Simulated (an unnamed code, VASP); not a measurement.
**Two plane-wave programs on TiSi**

```
Ti Si
1.0
     0.00000    2.51882    2.51882
     2.51882    0.00000    2.51882
     2.51882    2.51882    0.00000
Ti Si
1 1
Direct
  0.00000 0.00000 0.00000
  0.50000 0.50000 0.50000
```

Alike in both runs: functional PBEsol; k mesh 13 × 13 × 13; occupations fermi-dirac, width 0.08 eV; no spin polarisation.

The unnamed code relaxed the structure, and its values are those at the end. VASP's run is a single point on that final structure, the one shown.

```csv
,VASP,unnamed code
version,VASP 6.6.1,unnamed code
potentials or method,"VASP PAW PBE potentials, release 64 (Ti_sv, Si)","PAW with the unnamed code's default frozen-core files, scalar-relativistic"
plane-wave cutoff (eV),500,420
valence electrons in the cell,16,16
```

The unnamed code gave:

| Item | Value |
| --- | --- |
| pressure (GPa) | 0.0 |

Problem. What did VASP give for the same quantities?

Solution. Pressure (GPa): 0.1.

VASP's potentials were made for PBE, not for PBEsol. The functional is the same, so the differences come from potentials, cutoffs and numerics.

Time and hardware:

|  | unnamed code | VASP |
| --- | --- | --- |
| wall time | 6 s | not given |
| run on | 1 thread | 1 core |
| processor | Arm Neoverse V2 | Intel Xeon 8259CL |
| launch command | `dft run input.yaml --threads 1 --pin off --max-ram 3584MiB --backend cpu --events-out ev --progress --plain --runs-dir out` | `mpirun -np 1 vasp_std > vasp.out` |

Each run was timed once on a shared host, so it is rough. The unnamed code's time covers its whole relaxation, of 4 steps. The unnamed code was a development build. These times show the scale of the cost.
